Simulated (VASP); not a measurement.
# FrF (Pm-3m) in VASP: notebook

Runs on FrF. Level: PBEsol. Tasks: single point.

All numbers are computed with VASP 6.6.1; they aren't measurements. Logs are shortened: lines on timing, memory, paths and dates and some standing lists are left out, and cuts for length are marked.

### 1 The cell of the first run

Symmetry: Pm-3m, No. 221, cubic system. Conventional cell: a = 4.046 Å, b = 4.046 Å, c = 4.046 Å, α = 90.00°, β = 90.00°, γ = 90.00°. Fr (site symmetry m-3m) has 8 F at 3.50 Å and 6 Fr at 4.05 Å within 4.6 Å. Within 4.6 Å of F (site symmetry m-3m) lie 8 Fr at 3.50 Å and 6 F at 4.05 Å.

### 2 Single point, PBEsol

Contents of INCAR:

```
PREC = Accurate
ENCUT = 520
EDIFF = 1E-6
ISMEAR = 0
SIGMA = 0.05
LREAL = False
LASPH = True
NELM = 80
ALGO = Normal
ISIF = 2
LWAVE = False
LCHARG = False
GGA = PS
NBANDS = 15
```

Contents of KPOINTS:

```
regular mesh
0
Gamma
  6 6 6
```

Contents of POSCAR:

```
FrF
1.0
    4.0458432584      0.0000000000      0.0000000000
    0.0000000000      4.0458432584      0.0000000000
    0.0000000000      0.0000000000      4.0458432584
Fr F
1 1
Direct
    0.0000000000      0.0000000000      0.0000000000
    0.5000000000      0.5000000000      0.5000000000
```

Potentials or basis: VASP PAW PBE potentials, release 64 (Fr_sv, F).

Run with:

```bash
> cat potpaw_PBE.64/Fr_sv/POTCAR potpaw_PBE.64/F/POTCAR > POTCAR
> mpirun -np 1 vasp_std > vasp.out
```

OUTCAR:

```text
PREC = Accurate
   ENCUT = 520
   EDIFF = 1E-6
   ISMEAR = 0
   LREAL = False
   LASPH = True
   NELM = 80
   ISIF = 2
   GGA = PS

 ion  position               nearest neighbor table
   1  0.000  0.000  0.000-
   2  0.500  0.500  0.500-

  LATTYP: Found a simple cubic cell.
 ALAT       =     4.0458432584

  Lattice vectors:

 A1 = (   4.0458432584,   0.0000000000,   0.0000000000)
 A2 = (   0.0000000000,   4.0458432584,   0.0000000000)
 A3 = (   0.0000000000,   0.0000000000,   4.0458432584)

Analysis of symmetry for initial positions (statically):
=====================================================================
 Subroutine PRICEL returns:
 Original cell was already a primitive cell.

 Routine SETGRP: Setting up the symmetry group for a
 simple cubic supercell.

 Subroutine GETGRP returns: Found 48 space group operations
 (whereof 48 operations were pure point group operations)
 out of a pool of 48 trial point group operations.

The static configuration has the point symmetry O_h .

Analysis of symmetry for dynamics (positions and initial velocities):
=====================================================================
 Subroutine PRICEL returns:
 Original cell was already a primitive cell.

 Routine SETGRP: Setting up the symmetry group for a
 simple cubic supercell.

 Subroutine GETGRP returns: Found 48 space group operations
 (whereof 48 operations were pure point group operations)
 out of a pool of 48 trial point group operations.

The dynamic configuration has the point symmetry O_h .

 Subroutine INISYM returns: Found 48 space group operations
 (whereof 48 operations are pure point group operations),
 and found     1 'primitive' translations

----------------------------------------------------------------------------------------

                                     Primitive cell

  volume of cell :      66.2258

  direct lattice vectors                    reciprocal lattice vectors
     4.045843258  0.000000000  0.000000000     0.247167262  0.000000000  0.000000000
     0.000000000  4.045843258  0.000000000     0.000000000  0.247167262  0.000000000
     0.000000000  0.000000000  4.045843258     0.000000000  0.000000000  0.247167262

  length of vectors
     4.045843258  4.045843258  4.045843258     0.247167262  0.247167262  0.247167262

  position of ions in fractional coordinates (direct lattice)
     0.000000000  0.000000000  0.000000000
     0.500000000  0.500000000  0.500000000

  ion indices of the primitive-cell ions
   primitive index   ion index
                 1           1
                 2           2

----------------------------------------------------------------------------------------

 KPOINTS: regular mesh

Automatic generation of k-mesh.
 Grid dimensions read from file:
 generate k-points for:    6    6    6

 Generating k-lattice:

  Cartesian coordinates                     Fractional coordinates (reciprocal lattice)
     0.041194544  0.000000000  0.000000000     0.166666667  0.000000000  0.000000000
     0.000000000  0.041194544  0.000000000     0.000000000  0.166666667  0.000000000
     0.000000000  0.000000000  0.041194544     0.000000000  0.000000000  0.166666667

  Length of vectors
     0.041194544  0.041194544  0.041194544

  Shift w.r.t. Gamma in fractional coordinates (k-lattice)
     0.000000000  0.000000000  0.000000000

 Subroutine IBZKPT returns following result:
 ===========================================

 Found     20 irreducible k-points:

 Following reciprocal coordinates:
            Coordinates               Weight
  0.000000  0.000000  0.000000      1.000000
  0.166667  0.000000  0.000000      6.000000
  0.333333  0.000000  0.000000      6.000000
  0.500000  0.000000  0.000000      3.000000
  0.166667  0.166667  0.000000     12.000000
  0.333333  0.166667  0.000000     24.000000
[... 12 lines left out ...]
  0.500000  0.500000  0.333333      6.000000
  0.500000  0.500000  0.500000      1.000000
   k-points           NKPTS =     20   k-points in BZ     NKDIM =     20   number of bands    NBANDS=     15
   number of dos      NEDOS =    301   number of ions     NIONS =      2
   total plane-waves  NPLWV =  27000
   dimension x,y,z NGX =    30 NGY =   30 NGZ =   30
   dimension x,y,z NGXF=    60 NGYF=   60 NGZF=   60
   ions per type =               1   1
   NGX,Y,Z   is equivalent  to a cutoff of  12.33, 12.33, 12.33 a.u.
   NGXF,Y,Z  is equivalent  to a cutoff of  24.65, 24.65, 24.65 a.u.
 SYSTEM =  unknown system
   PREC   = accura    normal or accurate (medium, high low for compatibility)
   ISTART =      0    job   : 0-new  1-cont  2-samecut
   ICHARG =      2    charge: 1-file 2-atom 10-const
   ISPIN  =      1    spin polarized calculation?
   LNONCOLLINEAR =      F non collinear calculations
   LSORBIT =      F    spin-orbit coupling
   LASPH  =      T    aspherical Exc in radial PAW
   ENCUT  =  520.0 eV  38.22 Ry    6.18 a.u.   7.52  7.52  7.52*2*pi/ulx,y,z
   NELM   =     80;   NELMIN=  2; NELMDL= -5     # of ELM steps
   EDIFF  = 0.1E-05   stopping-criterion for ELM
   LREAL  =      F    real-space projection
   EDIFFG = 0.1E-04   stopping-criterion for IOM
   NSW    =      0    number of steps for IOM
   IBRION =     -1    ionic relax: 0-MD 1-quasi-New 2-CG
   NFREE  =      0    steps in history (QN), initial steepest desc. (CG)
   ISIF   =      2    stress and relaxation
   ISYM   =      2    0-nonsym 1-usesym 2-fastsym
   POTIM  = 0.5000    time-step for ionic-motion
   TEBEG  =    0.0;   TEEND  =   0.0 temperature during run
   PSTRESS=    0.0 pullay stress
   NELECT =      16.0000    total number of electrons
   NUPDOWN=      -1.0000    fix difference up-down
   EMIN   =  10.00;   EMAX   =-10.00  energy-range for DOS
[... 5 lines left out ...]
     AMIX     =   0.40;   BMIX     =  1.00
     AMIX_MAG =   1.60;   BMIX_MAG =  1.00
  volume/ion in A,a.u.               =      33.11       223.46
  Fermi-wavevector in a.u.,A,eV,Ry     =   1.019622  1.926806 14.145006  1.039629
  Thomas-Fermi vector in A             =   2.153146
   LORBIT       =      0    0 simple, 1 ext, 2 COOP (PROOUT), +10 PAW based schemes
   GGA     = PS    functional components
   LHFCALC =     F    Hartree Fock is set to
   AEXX    =    0.0000 exact exchange contribution
   IVDW    =     0    specifies the selected vdW correction
   LEPSILON=     F    determine dielectric tensor
   LRPA    =     F    only Hartree local field effects (RPA)
 non-spin polarized calculation
 Gauss-broadening in eV      SIGMA  =   0.05
  energy-cutoff  :      520.00
  volume of cell :       66.23
 maximum number of plane-waves:      1804
   NGX = 15   NGY = 15   NGZ = 15

 number of electron      15.9999987 magnetization

 Free energy of the ion-electron system (eV)
  ---------------------------------------------------
  ext. energy  EPLUGINS =         0.00000000
  ---------------------------------------------------
  free energy    TOTEN  =        -7.49561201 eV

  energy without entropy =       -7.49561201  energy(sigma->0) =       -7.49561201

 E-fermi :  -1.0326     XC(G=0):  -8.1011

 val. band max:       -1.2968490901   @ k =   0.0000   0.0000   0.0000
 cond. band min:       2.6183107433   @ k =   0.0000   0.0000   0.0000
 fundamental gap:      3.9151598334
 Fermi energy:        -1.0326293283

 k-point     1 :       0.0000    0.0000    0.0000
  band No.  band energies     occupation
      1     -22.9016      2.00000
      2     -19.6996      2.00000
      3      -6.0533      2.00000
      4      -6.0533      2.00000
      5      -6.0533      2.00000
      6      -1.2968      2.00000
      7      -1.2968      2.00000
      8      -1.2968      2.00000
      9       2.6183      0.00000
     10       4.5531      0.00000
     11       4.5531      0.00000
     12      10.7154      0.00000
     13      10.7154      0.00000
     14      10.7154      0.00000
     15      12.0453      0.00000

 k-point     2 :       0.1667    0.0000    0.0000
  band No.  band energies     occupation
      1     -22.8800      2.00000
      2     -19.7027      2.00000
      3      -6.3952      2.00000
      4      -6.0091      2.00000
      5      -6.0091      2.00000
      6      -1.4763      2.00000
      7      -1.3303      2.00000
      8      -1.3303      2.00000
      9       3.2260      0.00000
     10       4.7040      0.00000
     11       5.2671      0.00000
     12       9.6688      0.00000
     13       9.6688      0.00000
     14      10.8267      0.00000
     15      10.9985      0.00000

 k-point     3 :       0.3333    0.0000    0.0000
  band No.  band energies     occupation
      1     -22.8360      2.00000
      2     -19.7091      2.00000
      3      -6.9872      2.00000
      4      -5.9175      2.00000
      5      -5.9175      2.00000
      6      -1.7559      2.00000
      7      -1.4022      2.00000
      8      -1.4022      2.00000
      9       4.2240      0.00000
     10       5.0733      0.00000
     11       7.1117      0.00000
     12       8.6822      0.00000
     13       8.6822      0.00000
     14       9.5875      0.00000
     15      10.2346      0.00000
[... 271 lines left out ...]
 k-point    19 :       0.5000    0.5000    0.3333
  band No.  band energies     occupation
      1     -22.6823      2.00000
      2     -19.6907      2.00000
      3      -7.0058      2.00000
      4      -7.0058      2.00000
      5      -6.6720      2.00000
      6      -1.7197      2.00000
      7      -1.7109      2.00000
      8      -1.7109      2.00000
      9       5.4343      0.00000
     10       6.1623      0.00000
     11       6.1623      0.00000
     12       8.7221      0.00000
     13      10.9982      0.00000
     14      11.1348      0.00000
     15      11.1348      0.00000

 k-point    20 :       0.5000    0.5000    0.5000
  band No.  band energies     occupation
      1     -22.6636      2.00000
      2     -19.6874      2.00000
      3      -6.9359      2.00000
      4      -6.9359      2.00000
      5      -6.9359      2.00000
      6      -1.8210      2.00000
      7      -1.8210      2.00000
      8      -1.8210      2.00000
      9       5.8507      0.00000
     10       5.8507      0.00000
     11       5.8507      0.00000
     12      10.4091      0.00000
     13      11.2231      0.00000
     14      11.2231      0.00000
     15      11.2231      0.00000

------------------------ aborting loop because EDIFF is reached ----------------------------------------

  FORCE on cell =-STRESS in cart. coord.  units (eV):
  Direction    XX          YY          ZZ          XY          YZ          ZX
  --------------------------------------------------------------------------------------
  -------------------------------------------------------------------------------------
  Total       -1.6162151     -1.6162151     -1.6162151      0.0000000     -0.0000000      0.0000000
  in kB      -39.1005255    -39.1005255    -39.1005255      0.0000000     -0.0000000      0.0000000
  external PRESSURE =     -39.1005255 kB  Pullay stress =       0.0000000 kB

 VOLUME and BASIS-vectors are now :
 -----------------------------------------------------------------------------
  energy-cutoff  :      520.00
  volume of cell :       66.23
      direct lattice vectors                 reciprocal lattice vectors
     4.045843258  0.000000000  0.000000000     0.247167262  0.000000000  0.000000000
     0.000000000  4.045843258  0.000000000     0.000000000  0.247167262  0.000000000
     0.000000000  0.000000000  4.045843258     0.000000000  0.000000000  0.247167262

 POSITION                                       TOTAL-FORCE (eV/Angst)
 -----------------------------------------------------------------------------------
      0.00000      0.00000      0.00000         0.000000      0.000000      0.000000
      2.02292      2.02292      2.02292         0.000000      0.000000      0.000000
 -----------------------------------------------------------------------------------
    total drift:                                0.000000      0.000000      0.000000

  FREE ENERGIE OF THE ION-ELECTRON SYSTEM (eV)
  ---------------------------------------------------
  free  energy   TOTEN  =        -7.4956120142 eV

  energy  without entropy=       -7.4956120142  energy(sigma->0) =       -7.49561201
```

Wall time 12 s (1 thread of Intel Xeon Platinum 8488C (Sapphire Rapids), shared host); peak memory 0.19 GiB.

Results:

| Item | Value |
| --- | --- |
| Free energy | -7.4956 eV |
| Pressure | -3.9 GPa |
| Band gap on the k mesh | 3.92 eV |

Levels at points of the mesh, in eV from the valence-band top:
| k point | band 6 | band 7 | band 8 | band 9 | band 10 | band 11 |
| --- | --- | --- | --- | --- | --- | --- |
| (0.00, 0.00, 0.00) | 0.00 | 0.00 | 0.00 | 3.92 | 5.85 | 5.85 |
| (0.50, 0.00, 0.00) | -0.58 | -0.14 | -0.14 | 6.03 | 6.61 | 9.14 |
| (0.50, 0.50, 0.00) | -0.11 | -0.11 | -0.08 | 5.70 | 6.36 | 9.44 |
| (0.50, 0.50, 0.50) | -0.52 | -0.52 | -0.52 | 7.15 | 7.15 | 7.15 |

Caveat: the cell stands under tension; the PAW data sets were made with another functional, which shifts forces and pressure a little; spin-orbit coupling is left out, which moves the levels of the heavy elements.

### 3 Single point, PBEsol

This run uses another cell than the first one, of 25.26 Å³/atom.

Contents of INCAR:

```
SYSTEM = FrF
ALGO = Normal
EDIFF = 1E-7
ENCUT = 520
GGA = PS
ISIF = 2
ISMEAR = 0
LASPH = .True.
LCHARG = .True.
LELF = .True.
LREAL = .False.
LVHAR = .True.
LWAVE = .False.
NBANDS = 15
NELM = 100
PREC = Accurate
SIGMA = 0.05
```

Contents of KPOINTS:

```
k-points
0
Gamma
  6 6 6
  0 0 0
```

Contents of POSCAR:

```
FrF
1.0
    3.6965888231      0.0000000000      0.0000000000
    0.0000000000      3.6965888231      0.0000000000
    0.0000000000      0.0000000000      3.6965888231
Fr F
1 1
Direct
    0.0000000000      0.0000000000      0.0000000000
    0.5000000000      0.5000000000      0.5000000000
```

Potentials or basis: VASP PAW PBE potentials, release 64 (Fr_sv, F).

Run with:

```bash
> cat potpaw_PBE.64/Fr_sv/POTCAR potpaw_PBE.64/F/POTCAR > POTCAR
> mpirun -np 1 vasp_std > vasp.out
```

Wall time 10 s (1 thread of Intel Xeon Platinum 8488C (Sapphire Rapids), shared host); peak memory 0.17 GiB.

Results (log left out):

```
Free energy            : -7.7444 eV
Pressure               : -0.1 GPa
Band gap on the k mesh : 5.19 eV
```

Levels at points of the mesh, in eV from the valence-band top:
```tsv
k point	band 5	band 6	band 7	band 8	band 9	band 10	band 11	band 12
(0.00, 0.00, 0.00)	-3.82	0.00	0.00	0.00	5.19	6.16	6.16	14.28
(0.50, 0.00, 0.00)	-3.33	-0.99	-0.43	-0.43	7.22	7.45	10.66	11.17
(0.50, 0.50, 0.00)	-3.05	-0.34	-0.12	-0.12	6.10	7.35	10.70	10.70
(0.50, 0.50, 0.50)	-5.27	-1.06	-1.06	-1.06	8.08	8.08	8.08	12.99
```

Caveat: the PAW data sets were made with another functional, which shifts forces and pressure a little; spin-orbit coupling is left out, which moves the levels of the heavy elements.

### 4 Single point, PBEsol

This run uses another cell than the first one, of 25.31 Å³/atom.

Contents of INCAR:

```
  PREC = Accurate
  ENCUT = 520
  EDIFF = 1E-6
  ISMEAR = 0
  SIGMA = 0.05
  LREAL = False
  LASPH = True
  NELM = 60
  ALGO = Fast
  ISIF = 2
  LWAVE = False
  LCHARG = False
  GGA = PS
  NBANDS = 15
```

Contents of KPOINTS:

```
regular mesh
0
Gamma
  6 6 6
```

Contents of POSCAR:

```
FrF
1.0
    3.6993671563      0.0000000000      0.0000000000
    0.0000000000      3.6993671563      0.0000000000
    0.0000000000      0.0000000000      3.6993671563
Fr F
1 1
Direct
    0.0000000000      0.0000000000      0.0000000000
    0.5000000000      0.5000000000      0.5000000000
```

Run with:

```bash
> cat potpaw_PBE.64/Fr_sv/POTCAR potpaw_PBE.64/F/POTCAR > POTCAR
> mpirun -np 1 vasp_std > vasp.out
```

Wall time 12 s (1 thread of Intel Xeon Platinum 8488C (Sapphire Rapids), shared host); peak memory 0.16 GiB.

Results (log left out):

* Free energy: -7.7444 eV
* Pressure: -0.1 GPa
* Band gap on the k mesh: 5.17 eV

Levels at points of the mesh, in eV from the valence-band top:
| k point | band 6 | band 7 | band 8 | band 9 | band 10 | band 11 |
| --- | --- | --- | --- | --- | --- | --- |
| (0.00, 0.00, 0.00) | 0.00 | 0.00 | 0.00 | 5.17 | 6.15 | 6.15 |
| (0.50, 0.00, 0.00) | -0.98 | -0.43 | -0.43 | 7.21 | 7.44 | 10.66 |
| (0.50, 0.50, 0.00) | -0.33 | -0.12 | -0.12 | 6.10 | 7.34 | 10.69 |
| (0.50, 0.50, 0.50) | -1.05 | -1.05 | -1.05 | 8.07 | 8.07 | 8.07 |

Caveat: the PAW data sets were made with another functional, which shifts forces and pressure a little; spin-orbit coupling is left out, which moves the levels of the heavy elements.

### 5 Summary

| cell | gap on the mesh (eV) | pressure (GPa) |
| --- | --- | --- |
| a = 4.046 Å, 2 atoms | 3.92 | -3.9 |
| a = 3.697 Å, 2 atoms | 5.19 | -0.1 |
| a = 3.699 Å, 2 atoms | 5.17 | -0.1 |

Alike in all rows: task single point; level PBEsol; potentials or basis VASP PAW PBE potentials, release 64 (Fr_sv, F); no spin polarisation; k mesh 6 × 6 × 6; cutoff (eV) 520; smearing gaussian 0.05 eV.

Caveats: the PAW data sets were made with another functional, which shifts forces and pressure a little; spin-orbit coupling is left out, which moves the levels of the heavy elements; the cell stands under tension (at least some runs).

Absolute energies hang on the potentials; compare differences alone.
